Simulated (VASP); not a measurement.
A run of VASP 6.6.1 is set up as follows.

INCAR

```
PREC = Accurate
ENCUT = 600
EDIFF = 1E-6
ISMEAR = -1
SIGMA = 0.08
LREAL = False
LASPH = True
NELM = 120
ALGO = Normal
ISIF = 2
LWAVE = False
LCHARG = False
GGA = PE
NBANDS = 18
GGA_COMPAT = False
```

Contents of KPOINTS:

```
Automatic mesh
0
Gamma
  13 13 13
```

POSCAR

```
Cu
1.0
    0.0000000000      1.9722408712      1.9722408712
    1.9722408712      0.0000000000      1.9722408712
    1.9722408712      1.9722408712      0.0000000000
Cu
2
Direct
   -0.1250000000     -0.1250000000     -0.1250000000
    0.1250000000      0.1250000000      0.1250000000
```

Potentials or basis: VASP PAW PBE potentials, release 64 (Cu).

Launch:

```console
$ cat potpaw_PBE.64/Cu/POTCAR > POTCAR
$ mpirun -np 1 vasp_std > vasp.out
```

Q: Estimate the band gap on the k mesh.

A: Zero (bands 11 and 12 overlap by 0.73 eV).

Q: Estimate the pressure.

A: 446.5 GPa.

Caveat: atoms lie so close that the PAW spheres overlap strongly, which falsifies energies and pressures; the cell stands under pressure.

The PBE single point behind this (2 atoms in its input) needed 17 s on one MPI rank of Intel Xeon 8481C. The host was shared with other jobs, which can slow a run.
